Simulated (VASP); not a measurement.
# YPt2 (Fd-3m) in VASP: single point with LDA

Aim: the single point of YPt2 with LDA.

Program: VASP 6.6.1. These are calculated values, not measurements. Logs are shortened: lines on timing, memory, paths and dates and some standing lists are left out, and cuts for length are marked.

## (1) The cell of the first run

Symmetry: Fd-3m, No. 227, cubic system. The conventional cell has a = 7.590 Å, b = 7.590 Å, c = 7.590 Å, α = 90.00°, β = 90.00°, γ = 90.00°. Y (site symmetry -43m) has 12 Pt at 3.15 Å and 4 Y at 3.29 Å within 4.1 Å. Within 3.5 Å of Pt (site symmetry -3m) lie 6 Pt at 2.68 Å and 6 Y at 3.15 Å.

## (2) Single point, LDA

File INCAR:

```
ALGO     = Normal         # electronic algorithm
EDIFF    = 1E-6           # SCF threshold, eV
ENCUT    = 500            # plane-wave cutoff, eV
GGA      = CA             # functional
GGA_COMPAT= F            
ISIF     = 2              # what is computed and relaxed
ISMEAR   = 0              # smearing method
LASPH    = T              # aspherical terms in the spheres
LCHARG   = T              # write CHGCAR
LELF     = T              # ELF
LREAL    = F              # projectors in reciprocal space
LVHAR    = T            
LWAVE    = F              # write WAVECAR
NBANDS   = 40             # bands
NELM     = 120            # most SCF steps
PREC     = Accurate       # precision mode
SIGMA    = 0.05           # smearing width, eV
```

File KPOINTS:

```
k-points
0
Gamma
  5 5 5
```

File POSCAR:

```
YPt2
1.0
    0.0000000000      3.7950000000      3.7950000000
    3.7950000000      0.0000000000      3.7950000000
    3.7950000000      3.7950000000      0.0000000000
Y Pt
2 4
Direct
    0.0000000000      0.0000000000      0.0000000000
    0.2500000000      0.2500000000      0.2500000000
    0.6250000000      0.6250000000      0.6250000000
    0.1250000000      0.6250000000      0.6250000000
    0.6250000000      0.6250000000      0.1250000000
    0.6250000000      0.1250000000      0.6250000000
```

Potentials or basis: VASP PAW LDA potentials, release 64 (Y_sv, Pt).

Run with:

```
$ cat potpaw_LDA.64/Y_sv/POTCAR potpaw_LDA.64/Pt/POTCAR > POTCAR
$ mpirun -np 1 vasp_std > vasp.out
```

OUTCAR:

```text
EDIFF = 1E-6
   ENCUT = 500
   GGA = CA
   ISIF = 2
   ISMEAR = 0
   LASPH = T
   LREAL = F
   NELM = 120
   PREC = Accurate

 ion  position               nearest neighbor table
   1  0.000  0.000  0.000-   3 3.15   6 3.15   3 3.15   4 3.15   3 3.15   4 3.15   5 3.15   6 3.15
                             6 3.15   5 3.15   5 3.15   4 3.15   2 3.29   2 3.29   2 3.29   2 3.29
   2  0.250  0.250  0.250-   4 3.15   5 3.15   6 3.15   3 3.15   3 3.15   4 3.15   3 3.15   6 3.15
                             5 3.15   4 3.15   5 3.15   6 3.15   1 3.29   1 3.29   1 3.29   1 3.29
   3  0.625  0.625  0.625-   4 2.68   5 2.68   6 2.68   5 2.68   6 2.68   4 2.68   1 3.15   2 3.15
                             1 3.15   2 3.15   1 3.15   2 3.15
   4  0.125  0.625  0.625-   3 2.68   5 2.68   6 2.68   3 2.68   5 2.68   6 2.68   2 3.15   2 3.15
                             1 3.15   1 3.15   2 3.15   1 3.15
   5  0.625  0.625  0.125-   3 2.68   3 2.68   4 2.68   6 2.68   6 2.68   4 2.68   1 3.15   2 3.15
                             1 3.15   2 3.15   1 3.15   2 3.15
   6  0.625  0.125  0.625-   3 2.68   5 2.68   3 2.68   4 2.68   5 2.68   4 2.68   2 3.15   1 3.15
                             1 3.15   2 3.15   2 3.15   1 3.15

  LATTYP: Found a face centered cubic cell.
 ALAT       =     7.5900000000

  Lattice vectors:

 A1 = (   0.0000000000,   3.7950000000,   3.7950000000)
 A2 = (   3.7950000000,   0.0000000000,   3.7950000000)
 A3 = (   3.7950000000,   3.7950000000,   0.0000000000)

Analysis of symmetry for initial positions (statically):
=====================================================================
 Subroutine PRICEL returns:
 Original cell was already a primitive cell.

 Routine SETGRP: Setting up the symmetry group for a
 face centered cubic supercell.

 Subroutine GETGRP returns: Found 48 space group operations
 (whereof 24 operations were pure point group operations)
 out of a pool of 48 trial point group operations.

The static configuration has the point symmetry T_d .
 The point group associated with its full space group is O_h .

Analysis of symmetry for dynamics (positions and initial velocities):
=====================================================================
 Subroutine PRICEL returns:
 Original cell was already a primitive cell.

 Routine SETGRP: Setting up the symmetry group for a
 face centered cubic supercell.

 Subroutine GETGRP returns: Found 48 space group operations
 (whereof 24 operations were pure point group operations)
 out of a pool of 48 trial point group operations.

The dynamic configuration has the point symmetry T_d .
 The point group associated with its full space group is O_h .
[... 89 lines left out ...]
   LASPH  =      T    aspherical Exc in radial PAW
   ENCUT  =  500.0 eV  36.75 Ry    6.06 a.u.   9.79  9.79  9.79*2*pi/ulx,y,z
   NELM   =    120;   NELMIN=  2; NELMDL= -5     # of ELM steps
   EDIFF  = 0.1E-05   stopping-criterion for ELM
   LREAL  =      F    real-space projection
[... 7 lines left out ...]
   TEBEG  =    0.0;   TEEND  =   0.0 temperature during run
   PSTRESS=    0.0 pullay stress
   NELECT =      62.0000    total number of electrons
   NUPDOWN=      -1.0000    fix difference up-down
   EMIN   =  10.00;   EMAX   =-10.00  energy-range for DOS
   EFERMI =   0.00;   METHOD = LEGACY
   ISMEAR =     0;   SIGMA  =   0.05  broadening in eV -4-tet -1-fermi 0-gaus
   EFERMI_NEDOS =   21; number of points for ismear=-14 and -15
   IALGO  =     38    algorithm
   IMIX   =      4    mixing-type and parameters
     AMIX     =   0.40;   BMIX     =  1.00
     AMIX_MAG =   1.60;   BMIX_MAG =  1.00
  volume/ion in A,a.u.               =      18.22       122.94
  Fermi-wavevector in a.u.,A,eV,Ry     =   1.355138  2.560840 24.985736  1.836400
  Thomas-Fermi vector in A             =   2.482251
   LORBIT       =      0    0 simple, 1 ext, 2 COOP (PROOUT), +10 PAW based schemes
   GGA     = CA    functional components
   LHFCALC =     F    Hartree Fock is set to
   AEXX    =    0.0000 exact exchange contribution
   IVDW    =     0    specifies the selected vdW correction
   LEPSILON=     F    determine dielectric tensor
   LRPA    =     F    only Hartree local field effects (RPA)
 non-spin polarized calculation
 Gauss-broadening in eV      SIGMA  =   0.05
  energy-cutoff  :      500.00
  volume of cell :      109.31
 maximum number of plane-waves:      2804
   NGX = 19   NGY = 19   NGZ = 19

 number of electron      62.0000005 magnetization

 Free energy of the ion-electron system (eV)
  ---------------------------------------------------
  ext. energy  EPLUGINS =         0.00000000
  ---------------------------------------------------
  free energy    TOTEN  =       -50.70552215 eV

  energy without entropy =      -50.70417021  energy(sigma->0) =      -50.70484618

 E-fermi :   8.4185     XC(G=0): -12.4268

 val. band max:        8.2490717757   @ k =   0.2000   0.2000   0.0000
 cond. band min:       8.4351483665   @ k =   0.4000   0.4000   0.0000
 fundamental gap:      0.1860765909
 Fermi energy:         8.4184732205

 k-point     1 :       0.0000    0.0000    0.0000
  band No.  band energies     occupation
      1     -34.1698      2.00000
      2     -34.0408      2.00000
      3     -14.4606      2.00000
      4     -14.4606      2.00000
      5     -14.4606      2.00000
      6     -14.1040      2.00000
[... 419 lines left out ...]
     39      12.1741      0.00000
     40      12.7464      0.00000

------------------------ aborting loop because EDIFF is reached ----------------------------------------

  FORCE on cell =-STRESS in cart. coord.  units (eV):
  Direction    XX          YY          ZZ          XY          YZ          ZX
  --------------------------------------------------------------------------------------
  -------------------------------------------------------------------------------------
  Total       -2.4822255     -2.4822255     -2.4822255      0.0000000     -0.0000000      0.0000000
  in kB      -36.3819930    -36.3819930    -36.3819930      0.0000000     -0.0000000      0.0000000
  external PRESSURE =     -36.3819930 kB  Pullay stress =       0.0000000 kB

 VOLUME and BASIS-vectors are now :
 -----------------------------------------------------------------------------
  energy-cutoff  :      500.00
  volume of cell :      109.31
      direct lattice vectors                 reciprocal lattice vectors
     0.000000000  3.795000000  3.795000000    -0.131752306  0.131752306  0.131752306
     3.795000000  0.000000000  3.795000000     0.131752306 -0.131752306  0.131752306
     3.795000000  3.795000000  0.000000000     0.131752306  0.131752306 -0.131752306

 POSITION                                       TOTAL-FORCE (eV/Angst)
 -----------------------------------------------------------------------------------
      0.00000      0.00000      0.00000        -0.000000     -0.000000     -0.000000
      1.89750      1.89750      1.89750         0.000000      0.000000      0.000000
      4.74375      4.74375      4.74375         0.000000      0.000000     -0.000000
      4.74375      2.84625      2.84625         0.000000      0.000000     -0.000000
      2.84625      2.84625      4.74375         0.000000      0.000000     -0.000000
      2.84625      4.74375      2.84625         0.000000      0.000000     -0.000000
 -----------------------------------------------------------------------------------
    total drift:                                0.000000      0.000000      0.000000

  FREE ENERGIE OF THE ION-ELECTRON SYSTEM (eV)
  ---------------------------------------------------
  free  energy   TOTEN  =       -50.7055221454 eV

  energy  without entropy=      -50.7041702108  energy(sigma->0) =      -50.70484618
```

stdout:

```text
POSCAR found type information on POSCAR Y Pt
 POSCAR found :  2 types and       6 ions
 scaLAPACK will be used
 LDA part: xc-table for (Slater(with rela. corr.)+CA(PZ))
 , standard interpolation
 POSCAR, INCAR and KPOINTS ok, starting setup
 FFT: planning ... GRIDC
 FFT: planning ... GRID_SOFT
 FFT: planning ... GRID
 WAVECAR not read
 entering main loop
```

Run time: 46 s. Hardware: 1 thread of Intel Xeon 8481C, shared host; peak memory 0.22 GiB.

Results:

```yaml
Free_energy: -50.7055 eV
Pressure: -3.6 GPa
Band_gap_on_the_k_mesh: zero (bands 31 and 32 overlap by 0.72 eV)
```

Caveat: the cell stands under tension; spin-orbit coupling is left out, which moves the levels of the heavy elements.

The gap in the log of VASP goes by the Fermi energy; the results here count the filled bands.